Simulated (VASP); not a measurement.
Here is a VASP 6.6.1 calculation.

File INCAR:

```
SYSTEM = ZnSi11N15
PREC     = Accurate       ! precision mode
ENCUT    = 520            ! plane-wave cutoff, eV
EDIFF    = 1E-6           ! SCF threshold, eV
ISMEAR   = -1             ! smearing method
SIGMA    = 0.01           ! smearing width, eV
LREAL    = .FALSE.        ! projectors in reciprocal space
LASPH    = .TRUE.         ! aspherical terms in the spheres
NELM     = 120            ! most SCF steps
ALGO     = Normal         ! electronic algorithm
ISIF     = 2              ! what is computed and relaxed
LWAVE    = .FALSE.        ! write WAVECAR
LCHARG   = .FALSE.        ! write CHGCAR
GGA      = PE             ! functional
NBANDS   = 84             ! bands
NELECT   = 130.0        
GGA_COMPAT= .FALSE.
```

File KPOINTS:

```
Automatic mesh
0
G
  1 1 1
  0 0 0
```

File POSCAR:

```
ZnSi11N15
1.0
    7.6633883300      0.0000000000      0.0000000000
   -3.8316941700      6.6366889800      0.0000000000
    0.0000000000      0.0000000000      5.8522780000
Si N Zn
11 15 1
Direct
    0.2260166601      0.8216060408      0.3766409392
    0.3992384698      0.2278174072      0.1247956990
    0.8243135667      0.5993943867      0.1248064573
    0.1767826842      0.4036270472      0.3735562311
    0.5963577808      0.7701814383      0.3758974322
    0.7717182432      0.1754495251      0.1248042056
    0.2260103710      0.8216238351      0.8729280823
    0.8187812377      0.5903279255      0.6248013330
    0.1768066438      0.4036581201      0.8760231335
    0.5963467425      0.7701663160      0.8736978336
    0.7823342680      0.1722746553      0.6248064250
    0.3333640570      0.6686108548      0.3814575539
    0.6654747121      0.3350926399      0.1248492391
    0.9640712057      0.6694283261      0.3778656044
    0.3014427493      0.9665576339      0.1247784545
    0.6694334880      0.7049518590      0.1248003328
    0.3259229412      0.2988644009      0.3629690210
    0.0302992560      0.3423580112      0.1247762771
    0.7052033957      0.0328172035      0.3739816481
    0.3333624725      0.6686424000      0.8681094149
    0.9640563397      0.6694215048      0.8717378834
    0.6754684829      1.3259505091      0.6247898760
    0.6695194072      0.7023168976      0.6247937001
    0.3261540586      0.2991215660      0.8866352727
    0.0402678659      0.3254858024      0.6248004532
    0.7052002913      0.0328180406      0.8756232997
    0.3790194584      0.1777200440      0.6248188160
```

Potentials or basis: VASP PAW PBE potentials, release 64 (Si, N, Zn).

Launch:

```bash
$ cat potpaw_PBE.64/Si/POTCAR potpaw_PBE.64/N/POTCAR potpaw_PBE.64/Zn/POTCAR > POTCAR
$ mpirun -np 1 vasp_gam > vasp.out
```

Predict the largest force.

0.062 eV/Å.

Forces on the atoms (eV/Å):
```
Si  -0.005 -0.019 -0.014
Si   0.017 -0.004  0.000
Si   0.002  0.001  0.000
Si  -0.007  0.010  0.006
Si  -0.001 -0.008  0.000
Si  -0.011  0.004  0.000
Si  -0.005 -0.020  0.013
Si   0.000  0.006  0.000
Si  -0.006  0.011 -0.006
Si  -0.001 -0.007  0.000
Si  -0.001  0.001  0.000
N    0.007 -0.004 -0.003
N    0.000 -0.011  0.000
N   -0.005  0.000  0.005
N   -0.006  0.027  0.000
N   -0.006  0.004  0.000
N   -0.024  0.017 -0.054
N    0.012 -0.001  0.001
N    0.005  0.005  0.004
N    0.007 -0.005  0.003
N   -0.005  0.001 -0.005
N    0.049  0.020  0.000
N    0.001  0.005  0.000
N   -0.025  0.015  0.054
N   -0.006 -0.002  0.000
N    0.005  0.004 -0.004
Zn   0.006 -0.048  0.000
```

Caveat: the k points lie up to 1.07 Å⁻¹ apart, too coarse for converged energies, forces and pressures; the cell carries a net charge on a neutralising background, which shifts energy and pressure.

Timing: the PBE single point behind this (27 atoms in its input) took 86 s (wall time) on one MPI rank of Intel Xeon (Emerald Rapids). The host was shared with other jobs.
